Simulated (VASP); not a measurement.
Here is a VASP 6.6.1 calculation.

Contents of INCAR:

```
ALGO = Normal ; EDIFF = 1E-6
ENCUT = 600 ; GGA = PE
GGA_COMPAT = False ; ISIF = 2
ISMEAR = 0 ; ISPIN = 2
LASPH = True ; LCHARG = False
LMAXMIX = 4 ; LORBIT = 11
LREAL = False ; LWAVE = False
MAGMOM = 1.5 1.1 ; NBANDS = 20
NELM = 200 ; NUPDOWN = 2.6
PREC = Accurate ; SIGMA = 0.15
```

Contents of KPOINTS:

```
k-points
0
Gamma
  18 18 18
```

The input POSCAR:

```
FeCo
1.0
    2.6623959418      0.0000000000      0.0000000000
    0.0000000000      2.6623959418      0.0000000000
    0.0000000000      0.0000000000      2.6623959418
Fe Co
1 1
Direct
    0.5000000000      0.5000000000      0.5000000000
    0.0000000000      0.0000000000      0.0000000000
```

Potentials or basis: VASP PAW PBE potentials, release 64 (Fe, Co).

The run is started by

```sh
$ cat potpaw_PBE.64/Fe/POTCAR potpaw_PBE.64/Co/POTCAR > POTCAR
$ mpirun -np 1 vasp_std > vasp.out
```

(1) Estimate the pressure.

Answers

(1) 44.0 GPa.

Caveat: the cell stands under pressure; the total moment is fixed, so each spin has its own Fermi level and the state may be an excited one.

Run time: the PBE single point behind this (2 atoms in its input) took 3.5 min on one MPI rank of Intel Xeon 8259CL. The host was shared, so the time is rough.
